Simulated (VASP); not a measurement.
# MoS2 in VASP: single point with PBEsol

Aim: the single point of MoS2 with PBEsol.

Everything below comes from runs of VASP 6.6.1. Logs are shortened: lines on timing, memory, paths and dates and some standing lists are left out, and cuts for length are marked.

### 1 The cell of the first run

The cell holds a slab with vacuum, 9 atoms: a = 3.141 Å, b = 3.141 Å, c = 28.014 Å, α = 90.00°, β = 90.00°, γ = 120.00°.

### 2 Single point, PBEsol

The input, INCAR:

```
ALGO     = Normal         # electronic algorithm
EDIFF    = 1E-6           # SCF threshold, eV
ENCUT    = 520            # plane-wave cutoff, eV
GGA      = PS             # functional
ISIF     = 2              # what is computed and relaxed
ISMEAR   = 0              # smearing method
LASPH    = T              # aspherical terms in the spheres
LCHARG   = F              # write CHGCAR
LREAL    = F              # projectors in reciprocal space
LWAVE    = F              # write WAVECAR
NBANDS   = 49             # bands
NELM     = 60             # most SCF steps
PREC     = Accurate       # precision mode
SIGMA    = 0.05           # smearing width, eV
```

The input, KPOINTS:

```
k-points
0
Gamma
  12 12 1
```

The input, POSCAR:

```
MoS2
1.0
    3.1407285108      0.0000000000      0.0000000000
   -1.5703642554      2.7199506767      0.0000000000
    0.0000000000      0.0000000000     28.0139064959
Mo S
3 6
Direct
    0.6666666667      0.3333333333      0.0000000000
    0.3333333333      0.6666666667      0.7755311770
    0.3333333333      0.6666666667      0.2244688230
    0.3333333333      0.6666666667      0.0592305563
    0.6666666667      0.3333333333      0.8347665416
    0.6666666667      0.3333333333      0.2836539016
    0.3333333333      0.6666666667      0.9479087551
    0.6666666667      0.3333333333      0.7234854098
    0.6666666667      0.3333333333      0.1723727698
```

Potentials or basis: VASP PAW PBE potentials, release 64 (Mo_sv, S).

Command:

```sh
> cat potpaw_PBE.64/Mo_sv/POTCAR potpaw_PBE.64/S/POTCAR > POTCAR
> mpirun -np 1 vasp_std > vasp.out
```

OUTCAR:

```text
EDIFF = 1E-6
   ENCUT = 520
   GGA = PS
   ISIF = 2
   ISMEAR = 0
   LASPH = T
   LREAL = F
   NELM = 60
   PREC = Accurate

 ion  position               nearest neighbor table
   1  0.667  0.333  0.000-   7 2.33   7 2.33   7 2.33   4 2.46   4 2.46   4 2.46
   2  0.333  0.667  0.776-   8 2.33   8 2.33   8 2.33   5 2.46   5 2.46   5 2.46
   3  0.333  0.667  0.224-   9 2.33   9 2.33   9 2.33   6 2.46   6 2.46   6 2.46
   4  0.333  0.667  0.059-   1 2.46   1 2.46   1 2.46
   5  0.667  0.333  0.835-   2 2.46   2 2.46   2 2.46
   6  0.667  0.333  0.284-   3 2.46   3 2.46   3 2.46
   7  0.333  0.667  0.948-   1 2.33   1 2.33   1 2.33
   8  0.667  0.333  0.723-   2 2.33   2 2.33   2 2.33
   9  0.667  0.333  0.172-   3 2.33   3 2.33   3 2.33

  LATTYP: Found a hexagonal cell.
 ALAT       =     3.1407285108
 C/A-ratio  =     8.9195568479

  Lattice vectors:

 A1 = (   3.1407285108,   0.0000000000,   0.0000000000)
 A2 = (  -1.5703642554,   2.7199506767,   0.0000000000)
 A3 = (   0.0000000000,   0.0000000000,  28.0139064959)

Analysis of symmetry for initial positions (statically):
=====================================================================
 Subroutine PRICEL returns:
 Original cell was already a primitive cell.

 Routine SETGRP: Setting up the symmetry group for a
 hexagonal supercell.

 Subroutine GETGRP returns: Found  6 space group operations
 (whereof  6 operations were pure point group operations)
 out of a pool of 24 trial point group operations.

The static configuration has the point symmetry C_3v.

Analysis of symmetry for dynamics (positions and initial velocities):
=====================================================================
 Subroutine PRICEL returns:
 Original cell was already a primitive cell.

 Routine SETGRP: Setting up the symmetry group for a
 hexagonal supercell.

 Subroutine GETGRP returns: Found  6 space group operations
 (whereof  6 operations were pure point group operations)
 out of a pool of 24 trial point group operations.

The dynamic configuration has the point symmetry C_3v.

 Subroutine INISYM returns: Found  6 space group operations
 (whereof  6 operations are pure point group operations),
 and found     1 'primitive' translations

----------------------------------------------------------------------------------------

[... 105 lines left out ...]
   NFREE  =      0    steps in history (QN), initial steepest desc. (CG)
   ISIF   =      2    stress and relaxation
   ISYM   =      2    0-nonsym 1-usesym 2-fastsym
   POTIM  = 0.5000    time-step for ionic-motion
   TEBEG  =    0.0;   TEEND  =   0.0 temperature during run
   PSTRESS=    0.0 pullay stress
   NELECT =      78.0000    total number of electrons
   NUPDOWN=      -1.0000    fix difference up-down
   EMIN   =  10.00;   EMAX   =-10.00  energy-range for DOS
   EFERMI =   0.00;   METHOD = LEGACY
   ISMEAR =     0;   SIGMA  =   0.05  broadening in eV -4-tet -1-fermi 0-gaus
   EFERMI_NEDOS =   21; number of points for ismear=-14 and -15
   IALGO  =     38    algorithm
   IMIX   =      4    mixing-type and parameters
     AMIX     =   0.40;   BMIX     =  1.00
     AMIX_MAG =   1.60;   BMIX_MAG =  1.00
  volume/ion in A,a.u.               =      26.59       179.44
  Fermi-wavevector in a.u.,A,eV,Ry     =   1.126639  2.129038 17.270076  1.269315
  Thomas-Fermi vector in A             =   2.263321
   LORBIT       =      0    0 simple, 1 ext, 2 COOP (PROOUT), +10 PAW based schemes
   GGA     = PS    functional components
   LHFCALC =     F    Hartree Fock is set to
   AEXX    =    0.0000 exact exchange contribution
   IVDW    =     0    specifies the selected vdW correction
   LEPSILON=     F    determine dielectric tensor
   LRPA    =     F    only Hartree local field effects (RPA)
 non-spin polarized calculation
 Gauss-broadening in eV      SIGMA  =   0.05
  energy-cutoff  :      520.00
  volume of cell :      239.31
 maximum number of plane-waves:      6500
 NGX is ok and might be reduce to    24

 number of electron      78.0000001 magnetization

 Free energy of the ion-electron system (eV)
  ---------------------------------------------------
  ext. energy  EPLUGINS =         0.00000000
  ---------------------------------------------------
  free energy    TOTEN  =       -69.86375519 eV

  energy without entropy =      -69.86375519  energy(sigma->0) =      -69.86375519

 E-fermi :   3.4235     XC(G=0):  -7.6694

 val. band max:        3.1547199234   @ k =   0.0000   0.0000   0.0000
 cond. band min:       4.0928259204   @ k =   0.1667   0.1667   0.0000
 fundamental gap:      0.9381059970
 Fermi energy:         3.4234792091

 k-point     1 :       0.0000    0.0000    0.0000
  band No.  band energies     occupation
      1     -58.2955      2.00000
      2     -58.1398      2.00000
      3     -57.9795      2.00000
      4     -32.5104      2.00000
      5     -32.3543      2.00000
      6     -32.2491      2.00000
[... 977 lines left out ...]
     48       6.2808      0.00000
     49       7.5879      0.00000

------------------------ aborting loop because EDIFF is reached ----------------------------------------

  FORCE on cell =-STRESS in cart. coord.  units (eV):
  Direction    XX          YY          ZZ          XY          YZ          ZX
  --------------------------------------------------------------------------------------
  -------------------------------------------------------------------------------------
  Total        1.0717539      1.0717539      0.7258393      0.0000000      0.0000000      0.0000000
  in kB        7.1753080      7.1753080      4.8594368      0.0000000      0.0000000      0.0000000
  external PRESSURE =       6.4033510 kB  Pullay stress =       0.0000000 kB

 VOLUME and BASIS-vectors are now :
 -----------------------------------------------------------------------------
  energy-cutoff  :      520.00
  volume of cell :      239.31
      direct lattice vectors                 reciprocal lattice vectors
     3.140728511  0.000000000  0.000000000     0.318397466  0.183826863  0.000000000
    -1.570364255  2.719950677  0.000000000     0.000000000  0.367653726  0.000000000
     0.000000000  0.000000000 28.013906496     0.000000000  0.000000000  0.035696557

 POSITION                                       TOTAL-FORCE (eV/Angst)
 -----------------------------------------------------------------------------------
      1.57036      0.90665      0.00000         0.000000     -0.000000      3.093100
     -0.00000      1.81330     21.72566        -0.000000      0.000000      3.113308
     -0.00000      1.81330      6.28825        -0.000000      0.000000      3.109446
     -0.00000      1.81330      1.65928         0.000000      0.000000     -1.360832
      1.57036      0.90665     23.38507         0.000000      0.000000     -1.361858
      1.57036      0.90665      7.94625         0.000000     -0.000000     -1.375876
     -0.00000      1.81330     26.55463         0.000000     -0.000000     -1.732281
      1.57036      0.90665     20.26765         0.000000      0.000000     -1.750194
      1.57036      0.90665      4.82883        -0.000000      0.000000     -1.734814
 -----------------------------------------------------------------------------------
    total drift:                                0.000000     -0.000000     -0.000013

  FREE ENERGIE OF THE ION-ELECTRON SYSTEM (eV)
  ---------------------------------------------------
  free  energy   TOTEN  =       -69.8637551893 eV

  energy  without entropy=      -69.8637551893  energy(sigma->0) =      -69.86375519
```

OSZICAR:

```text
N       E                     dE             d eps       ncg     rms          rms(c)
DAV:   1     0.684945818830E+03    0.68495E+03   -0.42681E+04  2174   0.143E+03
DAV:   2    -0.271495294462E+02   -0.71210E+03   -0.68939E+03  2254   0.363E+02
DAV:   3    -0.726569673932E+02   -0.45507E+02   -0.44490E+02  2372   0.802E+01
[... 17 lines left out ...]
DAV:  21    -0.698637359673E+02   -0.24505E-04   -0.43955E-07  1476   0.234E-03    0.278E-03
DAV:  22    -0.698637495217E+02   -0.13554E-04   -0.22821E-07  1404   0.144E-03    0.192E-03
DAV:  23    -0.698637536548E+02   -0.41331E-05   -0.94187E-08  1308   0.873E-04    0.691E-04
DAV:  24    -0.698637548713E+02   -0.12166E-05   -0.31476E-08  1196   0.404E-04    0.149E-04
DAV:  25    -0.698637551893E+02   -0.31797E-06   -0.97254E-09  1108   0.227E-04
   1 F= -.69863755E+02 E0= -.69863755E+02  d E =-.554787E-16
```

stdout:

```text
POSCAR found type information on POSCAR MoS
 POSCAR found :  2 types and       9 ions
 scaLAPACK will be used
 -----------------------------------------------------------------------------
|                                                                             |
|                                                                             |
|     You enforced a specific xc type in the INCAR file but a different       |
|     I HOPE YOU KNOW WHAT YOU ARE DOING!                                     |
|                                                                             |
 -----------------------------------------------------------------------------

 LDA part: xc-table for (Slater+PW92), standard interpolation
 POSCAR, INCAR and KPOINTS ok, starting setup
 FFT: planning ... GRIDC
 FFT: planning ... GRID_SOFT
 FFT: planning ... GRID
 WAVECAR not read
 entering main loop
```

It took 7.3 min on 1 thread of Intel Xeon Platinum 8124M at 3.00GHz (Skylake/Cascade Lake), shared host; peak memory 0.43 GiB.

What came out:

| Item | Value |
| --- | --- |
| Free energy | -69.8638 eV |
| Largest force | 3.113 eV/Å |
| Band gap on the k mesh | 0.94 eV (least direct gap 1.50 eV) |

Forces in eV/Å, atoms in the order of the input:
```
Mo   0.000  0.000  3.093
Mo   0.000  0.000  3.113
Mo   0.000  0.000  3.109
S    0.000  0.000 -1.361
S    0.000  0.000 -1.362
S    0.000  0.000 -1.376
S    0.000  0.000 -1.732
S    0.000  0.000 -1.750
S    0.000  0.000 -1.735
```

Caveat: the cell differs from its parent crystal (all S atoms moved -0.100 Å, as atom 4 towards its neighbour atom 7 (S) at 3.119 Å); there is no dipole correction, which matters where the two faces differ; the PAW data sets were made with another functional, which shifts forces and pressure a little.
